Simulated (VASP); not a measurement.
A run of VASP 6.6.1 is set up as follows.

INCAR

```
  PREC = Accurate
  ENCUT = 600
  EDIFF = 1E-6
  ISMEAR = -1
  SIGMA = 0.1
  LREAL = False
  LASPH = True
  NELM = 120
  ALGO = Normal
  ISIF = 2
  LWAVE = False
  LCHARG = False
  NBANDS = 30
  GGA_COMPAT = False
```

File KPOINTS:

```
Automatic mesh
0
Gamma
  6 6 6
```

The input POSCAR:

```
CuAu3
1.0
    3.9800000000      0.0000000000      0.0000000000
    0.0000000000      3.9800000000      0.0000000000
    0.0000000000      0.0000000000      3.9800000000
Cu Au
1 3
Direct
    0.0000000000      0.0000000000      0.0000000000
    0.0000000000      0.5000000000      0.5000000000
    0.5000000000      0.0000000000      0.5000000000
    0.5000000000      0.5000000000      0.0000000000
```

Potentials or basis: VASP PAW LDA potentials, release 64 (Cu, Au).

Command:

```bash
$ cat potpaw_LDA.64/Cu/POTCAR potpaw_LDA.64/Au/POTCAR > POTCAR
$ mpirun -np 1 vasp_std > vasp.out
```

(1) What does it give for the band gap on the k mesh?

(2) What does it give for the pressure?

Results:

(1) zero (bands 22 and 23 overlap by 2.10 eV).

(2) -4.9 GPa.

Caveat: the cell stands under tension; spin-orbit coupling is left out, which moves the levels of the heavy elements.

The LDA single point behind this (4 atoms in its input) took 21 s of wall time on one MPI rank of Intel Xeon 8481C. The host was shared, so the time is rough.
